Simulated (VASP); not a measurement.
# Ba8Zr8O23 (a cell with a defect) in VASP: single point with PBEsol

Aim: the single point of Ba8Zr8O23 (a cell with a defect) with PBEsol.

All numbers are computed with VASP 6.6.1; they aren't measurements. Logs are shortened: lines on timing, memory, paths and dates and some standing lists are left out, and cuts for length are marked.

## 1. The cell of the first run

The cell holds a defect, 39 atoms: a = 8.362 Å, b = 8.362 Å, c = 8.362 Å, α = 90.00°, β = 90.00°, γ = 90.00°.

## 2. Single point, PBEsol

INCAR reads:

```
SYSTEM = Ba8Zr8O23
  PREC = Accurate
  ENCUT = 520
  EDIFF = 1E-6
  ISMEAR = -1
  SIGMA = 0.05
  LREAL = Auto
  LASPH = .TRUE.
  NELM = 120
  ALGO = Normal
  ISIF = 2
  LWAVE = .FALSE.
  LCHARG = .FALSE.
  GGA = PS
  NELECT = 312.0
  NBANDS = 182
  GGA_COMPAT = .FALSE.
```

KPOINTS reads:

```
Automatic mesh
0
G
  1 1 1
  0 0 0
```

POSCAR reads:

```
Ba8Zr8O23
1.0
    8.3619610000      0.0000000000      0.0000000000
    0.0000000000      8.3619610000      0.0000000000
    0.0000000000      0.0000000000      8.3619610000
Ba Zr O
8 8 23
Direct
    0.9805740000      0.9810630000      0.9982410000
    0.9899350000      0.9928430000      0.5048340000
    0.9764610000      0.5023580000      0.0023970000
    0.9825840000      0.4934390000      0.5005780000
    0.4992970000      0.9750090000      0.9994290000
    0.4920670000      0.9834140000      0.5031380000
    0.5028750000      0.5059850000      0.0051300000
    0.4959500000      0.4980990000      0.4998050000
    0.2402000000      0.2415970000      0.2333440000
    0.2399220000      0.2425740000      0.7667760000
    0.2397750000      0.7386110000      0.2555310000
    0.2394370000      0.7353710000      0.7473720000
    0.7344170000      0.2403990000      0.2554590000
    0.7337240000      0.2422100000      0.7467050000
    0.7407160000      0.7416460000      0.2551270000
    0.7395140000      0.7397840000      0.7500060000
    0.2441370000      0.2535480000      0.0003090000
    0.2703320000      0.7443260000      0.9955200000
    0.2774710000      0.7518140000      0.4978260000
    0.7399190000      0.2715700000      0.0009050000
    0.7458440000      0.2853060000      0.4997870000
    0.7533210000      0.7666680000      0.9966420000
    0.7589990000      0.7665320000      0.4990460000
    0.0099400000      0.2512610000      0.2914780000
    0.0078080000      0.2527900000      0.7105090000
    0.0048760000      0.7513670000      0.2229030000
    0.0042290000      0.7673250000      0.7561010000
    0.4913670000      0.2501600000      0.2851870000
    0.4899000000      0.2529630000      0.7142670000
    0.5039130000      0.7520620000      0.2268970000
    0.5024580000      0.7691960000      0.7558420000
    0.2570800000      0.0039680000      0.2798890000
    0.2526190000      0.0090310000      0.7147490000
    0.2582440000      0.4905450000      0.2845250000
    0.2533570000      0.4918920000      0.7126220000
    0.7701600000      0.0043300000      0.2420440000
    0.7668930000      0.0080740000      0.7566080000
    0.7689170000      0.5037300000      0.2371630000
    0.7689870000      0.5038650000      0.7626170000
```

Potentials or basis: VASP PAW PBE potentials, release 64 (Ba_sv, Zr_sv, O).

Started as:

```
$ cat potpaw_PBE.64/Ba_sv/POTCAR potpaw_PBE.64/Zr_sv/POTCAR potpaw_PBE.64/O/POTCAR > POTCAR
$ mpirun -np 1 vasp_gam > vasp.out
```

OUTCAR:

```text
SYSTEM = Ba8Zr8O23
   PREC = Accurate
   ENCUT = 520
   EDIFF = 1E-6
   ISMEAR = -1
   LREAL = Auto
   LASPH = .TRUE.
   NELM = 120
   ISIF = 2
   GGA = PS
   NELECT = 312.0

 ion  position               nearest neighbor table
   1  0.981  0.981  0.998-  22 2.61  26 2.69  36 2.70  37 2.71  27 2.71  18 3.13  20 3.15  17 3.17
                            33 3.29  32 3.31  25 3.32  24 3.34  16 3.53  15 3.56  10 3.64  12 3.65
   2  0.990  0.993  0.505-  23 2.70  25 2.78  24 2.81  33 2.82  37 2.82  27 2.83  36 2.87  32 2.92
                            26 3.11  19 3.14  21 3.19  14 3.61  16 3.61  12 3.62  15 3.62  13 3.63
   3  0.976  0.502  0.002-  38 2.62  39 2.65  20 2.76  26 2.79  22 2.89  27 3.03  17 3.06  18 3.18
                            24 3.21  25 3.22  34 3.34  35 3.35  16 3.51  15 3.52  12 3.63  11 3.64
   4  0.983  0.493  0.501-  21 2.64  25 2.68  24 2.69  39 2.83  38 2.84  35 2.88  34 2.93  23 2.95
                            27 3.14  26 3.17  19 3.28  15 3.55  16 3.57  12 3.60  14 3.60  13 3.60
   5  0.499  0.975  0.999-  30 2.66  31 2.67  18 2.72  22 2.75  37 3.03  36 3.05  32 3.11  17 3.16
                            33 3.16  20 3.19  28 3.32  29 3.33  16 3.50  15 3.53  12 3.63  11 3.63
   6  0.492  0.983  0.503-  19 2.64  33 2.68  32 2.72  31 2.77  29 2.86  23 2.88  28 2.88  30 3.01
                            37 3.13  36 3.19  21 3.30  16 3.56  15 3.57  14 3.59  11 3.60  12 3.60
   7  0.503  0.506  0.005-  30 2.77  18 2.79  20 2.79  38 2.95  39 3.01  17 3.02  22 3.02  31 3.03
                            34 3.11  28 3.17  35 3.22  29 3.23  15 3.49  16 3.51  11 3.61  13 3.61
   8  0.496  0.498  0.500-  34 2.68  35 2.70  29 2.72  28 2.74  21 2.74  19 2.80  30 3.12  31 3.12
                            23 3.14  38 3.17  39 3.17  15 3.54  16 3.55  14 3.58  13 3.58  11 3.58
   9  0.240  0.242  0.233-  17 1.95  24 1.99  32 2.03  34 2.13  28 2.15   1 3.65   3 3.65   7 3.65
                             5 3.67   2 3.72   4 3.75   8 3.76   6 3.77
  10  0.240  0.243  0.767-  17 1.96  25 2.00  33 2.00  35 2.14  29 2.14   1 3.64   3 3.67   5 3.67
                             2 3.68   7 3.70   4 3.74   6 3.74   8 3.76
  11  0.240  0.739  0.256-  26 1.99  19 2.05  34 2.09  18 2.19  30 2.22  32 2.23   8 3.58   6 3.60
                             7 3.61   4 3.61   5 3.63   2 3.64   3 3.64   1 3.67
  12  0.239  0.735  0.747-  27 1.99  35 2.06  18 2.09  19 2.12  31 2.22  33 2.31   8 3.58   6 3.60
                             4 3.60   2 3.62   7 3.63   5 3.63   3 3.63   1 3.65
  13  0.734  0.240  0.255-  36 2.00  28 2.05  21 2.08  20 2.14  38 2.23  24 2.33   8 3.58   4 3.60
                             6 3.61   7 3.61   2 3.63   3 3.66   5 3.66   1 3.68
  14  0.734  0.242  0.747-  37 1.98  29 2.06  21 2.10  20 2.14  39 2.21  25 2.31   8 3.58   6 3.59
                             4 3.60   2 3.61   7 3.64   5 3.65   3 3.66   1 3.67
  15  0.741  0.742  0.255-  30 2.00  38 2.01  23 2.06  22 2.17  36 2.21  26 2.23   7 3.49   3 3.52
                             5 3.53   8 3.54   4 3.55   1 3.56   6 3.57   2 3.62
  16  0.740  0.740  0.750-  39 1.99  31 2.00  22 2.08  23 2.12  27 2.23  37 2.26   5 3.50   7 3.51
                             3 3.51   1 3.53   8 3.55   6 3.56   4 3.57   2 3.61
  17  0.244  0.254  0.000-   9 1.95  10 1.96   7 3.02   3 3.06   5 3.16   1 3.17
  18  0.270  0.744  0.996-  12 2.09  11 2.19   5 2.72   7 2.79   1 3.13   3 3.18
  19  0.277  0.752  0.498-  11 2.05  12 2.12   6 2.64   8 2.80   2 3.14   4 3.28
  20  0.740  0.272  0.001-  14 2.14  13 2.14   3 2.76   7 2.79   1 3.15   5 3.19
  21  0.746  0.285  0.500-  13 2.08  14 2.10   4 2.64   8 2.74   2 3.19   6 3.30
[... 16 lines left out ...]
  38  0.769  0.504  0.237-  15 2.01  13 2.23   3 2.62   4 2.84   7 2.95   8 3.17
  39  0.769  0.504  0.763-  16 1.99  14 2.21   3 2.65   4 2.83   7 3.01   8 3.17
[... 212 lines left out ...]
   LHFCALC =     F    Hartree Fock is set to
   AEXX    =    0.0000 exact exchange contribution
   IVDW    =     0    specifies the selected vdW correction
   LEPSILON=     F    determine dielectric tensor
   LRPA    =     F    only Hartree local field effects (RPA)
 non-spin polarized calculation
  energy-cutoff  :      520.00
  volume of cell :      584.69
 maximum number of plane-waves:      7830
 NGX is ok and might be reduce to    64
   NGX = 31   NGY = 31   NGZ = 31

 number of electron     311.9999994 magnetization

 Free energy of the ion-electron system (eV)
  ---------------------------------------------------
  ext. energy  EPLUGINS =         0.00000000
  ---------------------------------------------------
  free energy    TOTEN  =      -346.96947691 eV

  energy without entropy =     -346.96947691  energy(sigma->0) =     -346.96947691

 E-fermi :   5.0163     XC(G=0): -10.8898

 val. band max:        3.6130549398   @ k =   0.0000   0.0000   0.0000
 cond. band min:       6.6677976598   @ k =   0.0000   0.0000   0.0000
 fundamental gap:      3.0547427201
 Fermi energy:         5.0162860333

 k-point     1 :       0.0000    0.0000    0.0000
  band No.  band energies     occupation
      1     -43.5240      2.00000
      2     -43.4684      2.00000
      3     -43.4071      2.00000
      4     -43.3946      2.00000
      5     -43.3456      2.00000
      6     -43.3307      2.00000
[... 160 lines left out ...]
    167       8.4086      0.00000
    168       8.7919      0.00000
 [bands above 168 left out]

------------------------ aborting loop because EDIFF is reached ----------------------------------------

  FORCE on cell =-STRESS in cart. coord.  units (eV):
  Direction    XX          YY          ZZ          XY          YZ          ZX
  --------------------------------------------------------------------------------------
  -------------------------------------------------------------------------------------
  Total      -10.3577249    -12.5457155     -7.0302377      1.1897901     -0.2252688      0.0810271
  in kB      -28.3824933    -34.3780790    -19.2644308      3.2602921     -0.6172871      0.2220324
  external PRESSURE =     -27.3416677 kB  Pullay stress =       0.0000000 kB

 VOLUME and BASIS-vectors are now :
 -----------------------------------------------------------------------------
  energy-cutoff  :      520.00
  volume of cell :      584.69
      direct lattice vectors                 reciprocal lattice vectors
     8.361961000  0.000000000  0.000000000     0.119589173  0.000000000  0.000000000
     0.000000000  8.361961000  0.000000000     0.000000000  0.119589173  0.000000000
     0.000000000  0.000000000  8.361961000     0.000000000  0.000000000  0.119589173

 POSITION                                       TOTAL-FORCE (eV/Angst)
 -----------------------------------------------------------------------------------
      8.19952      8.20361      8.34725         0.143028      0.154925      0.012566
      8.27780      8.30211      4.22140         0.044119      0.004156     -0.069036
      8.16513      4.20070      0.02004         0.163635     -0.018012     -0.034008
      8.21633      4.12612      4.18581         0.079855      0.136445     -0.009974
      4.17510      8.15299      8.35719         0.000225      0.182733      0.001575
      4.11465      8.22327      4.20722         0.136966      0.070546     -0.046977
[... 31 lines left out ...]
      6.42965      4.21217      1.98315        -0.072490     -0.022317      0.047496
      6.43024      4.21330      6.37697        -0.047897     -0.036852     -0.033978
 -----------------------------------------------------------------------------------
    total drift:                               -0.030468     -0.031368     -0.001409

  FREE ENERGIE OF THE ION-ELECTRON SYSTEM (eV)
  ---------------------------------------------------
  free  energy   TOTEN  =      -346.9694769069 eV

  energy  without entropy=     -346.9694769069  energy(sigma->0) =     -346.96947691
```

stdout:

```text
POSCAR found type information on POSCAR BaZrO
 POSCAR found :  3 types and      39 ions
 scaLAPACK will be used
 -----------------------------------------------------------------------------
|                                                                             |
|                                                                             |
|     You enforced a specific xc type in the INCAR file but a different       |
|     I HOPE YOU KNOW WHAT YOU ARE DOING!                                     |
|                                                                             |
 -----------------------------------------------------------------------------

 LDA part: xc-table for (Slater+PW92), standard interpolation
 POSCAR, INCAR and KPOINTS ok, starting setup
 FFT: planning ... GRIDC
 FFT: planning ... GRID_SOFT
 FFT: planning ... GRID
 WAVECAR not read
 entering main loop
 the old and the new charge density differ
 old charge density:   314.00000 new  312.00000
    0.831E+01
```

It took 6.6 min on 1 thread of Intel Xeon 8481C, shared host; peak memory 0.59 GiB.

What came out:

```yaml
Free_energy: -346.9695 eV
Largest_force: 0.211 eV/Å
```

Forces in eV/Å, atoms in the order of the input:
```
Ba   0.143  0.155  0.013
Ba   0.044  0.004 -0.069
Ba   0.164 -0.018 -0.034
Ba   0.080  0.136 -0.010
Ba   0.000  0.183  0.002
Ba   0.137  0.071 -0.047
Ba  -0.048 -0.074 -0.025
Ba   0.077  0.078  0.002
Zr   0.023  0.014  0.039
Zr   0.040  0.045 -0.035
Zr   0.041  0.011  0.003
Zr   0.031 -0.014 -0.008
Zr   0.034  0.022 -0.004
Zr   0.013  0.045  0.006
Zr   0.048  0.038 -0.004
Zr   0.046  0.035  0.000
O   -0.003  0.006  0.003
O   -0.065 -0.001  0.013
O   -0.074 -0.031  0.002
O    0.004 -0.076  0.000
O   -0.014 -0.073  0.007
O   -0.034 -0.065  0.002
O   -0.051 -0.056  0.017
O   -0.039 -0.029 -0.064
O   -0.032 -0.019  0.071
O   -0.044 -0.009  0.058
O   -0.059 -0.049 -0.009
O   -0.019 -0.011 -0.053
O   -0.020 -0.025  0.041
O   -0.042 -0.028  0.064
O   -0.043 -0.061 -0.021
O   -0.029 -0.019 -0.047
O   -0.020 -0.013  0.071
O   -0.032 -0.006 -0.058
O   -0.026 -0.028  0.045
O   -0.045 -0.031  0.025
O   -0.066 -0.047 -0.009
O   -0.072 -0.022  0.047
O   -0.048 -0.037 -0.034
```

Levels at points of the mesh, in eV from the Fermi level:
```tsv
k point	band 152	band 153	band 154	band 155	band 156	band 157	band 158	band 159	band 160	band 161
(0.00, 0.00, 0.00)	-1.50	-1.49	-1.47	-1.44	-1.40	1.65	2.26	2.39	2.49	2.54
```

Caveat: the k points lie up to 0.75 Å⁻¹ apart; the cell carries a net charge on a neutralising background, which shifts energy and pressure; the cell is charged against a uniform background, so pressure and absolute levels hang on convention; the PAW data sets were made with another functional, which shifts forces and pressure a little; spin-orbit coupling is left out, which moves the levels of the heavy elements.
